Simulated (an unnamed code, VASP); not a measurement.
Al16HRu16 in VASP and in the unnamed code

```xyz
33
Lattice="0.0000 6.0069 6.0069 6.0069 0.0000 6.0069 6.0069 6.0069 0.0000" Properties=species:S:1:pos:R:3 pbc="T T T"
Al   -0.0025    0.0047    0.0059
Al    2.9838    3.0180    3.0113
Al    2.9841    3.0183   -0.0054
Al    6.0047    6.0113    3.0009
Al    2.9996   -0.0117    3.0213
Al    6.0044    2.9969    6.0160
Al    6.0042    3.0081    3.0060
Al    9.0088    5.9956    5.9923
Al   -0.0022    2.9967    2.9966
Al    3.0003    5.9952    5.9919
Al    3.0023    5.9951    3.0214
Al    6.0042    9.0142    6.0075
Al    3.0175    3.0178    6.0015
Al    6.0050    5.9599    9.1109
Al    6.0042    5.9592    5.9079
Al    9.0246    9.0248    9.0184
Ru    1.5167    1.4958    1.5028
Ru    4.5027    4.4901    4.4933
Ru    4.5010    4.5101    1.5032
Ru    7.5074    7.5131    4.5061
Ru    4.5014    1.5060    4.5067
Ru    7.4962    4.5183    7.5098
Ru    7.5061    4.4904    4.4933
Ru   10.4928    7.5027    7.5101
Ru    1.4986    4.4908    4.5196
Ru    4.4454    7.5223    7.5103
Ru    4.5013    7.5133    4.5060
Ru    7.5079   10.5170    7.5099
Ru    4.5126    4.5181    7.5103
Ru    7.5075    7.5130   10.5140
Ru    7.5626    7.5226    7.5107
Ru   10.5101   10.4977   10.5263
H     6.0036    6.8985    7.5097
```

Alike in both runs: task single point; functional PBE; k mesh 4 × 4 × 4; occupations methfessel-paxton of order 1, width 0.1 eV; no spin polarisation.

|  | VASP | unnamed code |
| --- | --- | --- |
| version | VASP 6.6.1 | unnamed code |
| potentials or method | VASP PAW PBE potentials, release 64 (Al, Ru_pv, H) | plane-wave PAW DFT |
| plane-wave cutoff (eV) | 520 | 420 |
| valence electrons in the cell | 273 | 305 |

```csv
,VASP,unnamed code,unnamed code less VASP
rms of the force components (eV/Å),0.025,0.023,-0.0015
```

VASP's potentials hold 273 valence electrons a cell and the unnamed code's 305, so a difference there can come from the potentials and not from the codes.

Time and hardware:

|  | VASP | unnamed code |
| --- | --- | --- |
| wall time | not given | 35 s |
| run on | 1 MPI rank | 8 threads |
| processor | AMD EPYC 7R13 (Zen 3) | Intel Xeon Platinum 8488C (Sapphire Rapids) |
| GPUs | 1 NVIDIA H100 GPU | none |
| launch command | `mpirun -np 1 vasp_std > vasp.out` | `dft run input.yaml --threads 8 --pin off --max-ram 18841MiB --backend cpu --events-out ev --progress --plain --runs-dir out` |

Each run was timed once on a shared host, so it is rough. A run may also have computed things that aren't shown. The unnamed code was a development build. These times show the scale of the cost.
